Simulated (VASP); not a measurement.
Crystal: Si.

```
CELL_PARAMETERS angstrom
3.83132 0.00000 0.00000
-1.91566 3.31802 0.00000
0.00000 0.00000 6.33262
ATOMIC_POSITIONS crystal
Si 0.33333 0.66667 0.06301
Si 0.33333 0.66667 0.43699
Si 0.66667 0.33333 0.56301
Si 0.66667 0.33333 0.93699
```

This isn't the form of Si at room conditions, which is diamond.

Base run:

```yaml
Program: VASP 6.6.1
Functional: PBEsol
Potentials_or_basis: VASP PAW PBE potentials, release 64 (Si)
Cutoff: 500 eV
k_mesh: 7 × 7 × 4
Occupations: gaussian, width 0.1 eV
Spin: no spin polarisation
```

Its results: band gap on the k mesh 0.36 eV (least direct gap 0.95 eV); pressure -0.3 GPa; largest force 0.011 eV/Å.

Task: The run is repeated on the same cell with these changes: functional from PBEsol to RPBE. What comes out?

Result: Band gap on the k mesh 0.54 eV (least direct gap 1.10 eV); pressure 2.8 GPa; largest force 0.009 eV/Å.

RPBE binds less tightly than PBEsol, so the same cell stands under more pressure.

Caveats: the PAW data sets were made with another functional, which shifts forces and pressure a little.

A k mesh can miss the band edges.

Wall-clock times with 4 atoms in the input: PBEsol single point, 18 s; RPBE single point, 20 s. They ran on one MPI rank of AMD EPYC 7R13 (Zen 3). Launch command: `mpirun -np 1 vasp_std > vasp.out`. This isn't a like-for-like benchmark. The hosts were shared with other jobs, which can slow a run.
